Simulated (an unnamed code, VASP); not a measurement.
Two plane-wave programs on PtSe2

```
Pt Se
1.0
     3.77684    0.00000    0.00000
    -1.88842    3.20671    0.00000
     0.00000    0.00000   30.06206
Pt Se
1 2
Direct
  0.00000 0.00000 0.29938
  0.33531 0.67063 0.34259
  0.66469 0.32937 0.25617
```

Change from the starting cell: uniaxial_x strain +2.0%.

Alike in both runs: task single point; functional r2SCAN; k mesh 12 × 12 × 1; no spin polarisation.

|  | VASP | unnamed code |
| --- | --- | --- |
| version | VASP 6.6.1 | unnamed code |
| potentials or method | VASP PAW PBE potentials, release 64 (Pt, Se) | plane waves, PAW |
| plane-wave cutoff (eV) | 520 | 500 |
| occupations | gaussian, width 0.01 eV | fixed |
| valence electrons in the cell | 22 | 50 |

The unnamed code gave:

```
gap on the k mesh at the Fermi level (eV) : 1.56
rms of the force components (eV/Å)        : 0.000
```

Question: What did VASP give for the same quantities?

Answer: gap on the k mesh at the Fermi level (eV): 1.55; rms of the force components (eV/Å): 0.003.

VASP's potentials were made for PBE, not for r2SCAN. Atom by atom the forces differ by 0.004 eV/Å (rms over components). VASP's potentials hold 22 valence electrons a cell and the unnamed code's 50, so a difference there can come from the potentials and not from the codes. The unnamed code's warnings: xc potential rough in thin density.

Neither program's run includes spin-orbit coupling.

Time and hardware:

- unnamed code: 28 s of wall time on 2 threads of an AMD EPYC 7R13 (Zen 3), started by `dft run input.yaml --threads 2 --pin off --max-ram 20275MiB --backend cpu --events-out ev --progress --plain --runs-dir out`.

Each run was timed once on a host shared with other jobs, which can slow it. A run may also have computed things that aren't shown. The unnamed code was a development build. These times show the scale of the cost.
